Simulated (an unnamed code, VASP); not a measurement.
Given: the input of a run of VASP 6.6.1 on Co.

INCAR

```
SYSTEM = Co
PREC = Accurate
ENCUT = 690
EDIFF = 1E-6
ISMEAR = -1
SIGMA = 0.05
LREAL = .FALSE.
LASPH = .TRUE.
NELM = 200
ALGO = Normal
ISIF = 2
LWAVE = .FALSE.
LCHARG = .TRUE.
ISPIN = 2
MAGMOM = 2 2 2 2
LORBIT = 11
LMAXMIX = 4
GGA = B5
ALDAX = 1.0
AGGAX = 1.0
AGGAC = 1.0
ALDAC = 0.0
LELF = .TRUE.
LVHAR = .TRUE.
NBANDS = 46
GGA_COMPAT = .FALSE.
```

The input KPOINTS:

```
regular mesh
0
G
  12 12 4
  0 0 0
```

Contents of POSCAR:

```
Co
1.0
    2.5190164704      0.0000000000      0.0000000000
   -1.2595082352      2.1815322559      0.0000000000
    0.0000000000      0.0000000000      8.2468668932
Co
4
Direct
    0.6666666667      0.3333333333      0.7500000000
    0.0000000000      0.0000000000      0.5000000000
    0.3333333333      0.6666666667      0.2500000000
    0.0000000000      0.0000000000      0.0000000000
```

Potentials or basis: VASP PAW PBE potentials, release 64 (Co_sv).

Command:

```sh
$ cat potpaw_PBE.64/Co_sv/POTCAR > POTCAR
$ mpirun -np 1 vasp_std > vasp.out
```

Q: Translate it to the unnamed code. Potentials there: unnamed-code PAW.

A: As run (the cutoff follows the program's own potentials):

File input.yaml:

```yaml
crystal:
  lattice:
    - [2.5190164704, 0.0, 0.0]
    - [-1.2595082352, 2.1815322559, 0.0]
    - [0.0, 0.0, 8.2468668932]
  atoms:
    - { symbol: Co, position: [0.6666666667, 0.3333333333, 0.75], spin: 2.0 }
    - { symbol: Co, position: [0.0, 0.0, 0.5], spin: 2.0 }
    - { symbol: Co, position: [0.3333333333, 0.6666666667, 0.25], spin: 2.0 }
    - { symbol: Co, position: [0.0, 0.0, 0.0], spin: 2.0 }
hamiltonian:
  xc: blyp
  pseudopotentials: { kind: paw }
magnetization:
  spin_polarized: true
kpoints:
  mp_grid: { grid: [12, 12, 4] }
scf:
  occupations: { method: fermi_dirac, width: 0.05 }
output:
  forces: true
  stress: true
  eigenvalues: true
```

Potentials or basis: unnamed-code PAW.

Command:

```console
$ dft run input.yaml --threads 2 --pin off --max-ram 5120MiB --backend cpu --events-out ev --progress --plain --runs-dir out
```

Both were run:

|  | VASP | unnamed code | unnamed code less VASP |
| --- | --- | --- | --- |
| gap on the k mesh at the Fermi level (eV) | none | none | - |
| pressure (GPa) | 0.5 | 1.3 | +0.78 |
| traceless stress, the component that is largest in VASP (GPa) | -2.13 | -2.11 | +0.018 |
| net moment per atom (μB) | 1.66 | 1.67 | +0.005 |
| size of the moment on the site where the two differ most (μB) | 1.71 | 1.72 | +0.017 |

VASP's potentials were made for PBE, not for BLYP. Site moments also hang on the region over which each program counts them. A gap of «none» marks a metal or a gap that the smearing closes.

Cost of the runs:

- unnamed code: 23 s of wall time on 2 threads of an Intel Xeon at 2.5 GHz (Skylake/Cascade Lake), started by `dft run input.yaml --threads 2 --pin off --max-ram 5120MiB --backend cpu --events-out ev --progress --plain --runs-dir out`.

Each run was timed once on a shared host, so it is rough. A run may also have computed things that aren't shown. The unnamed code was a development build.
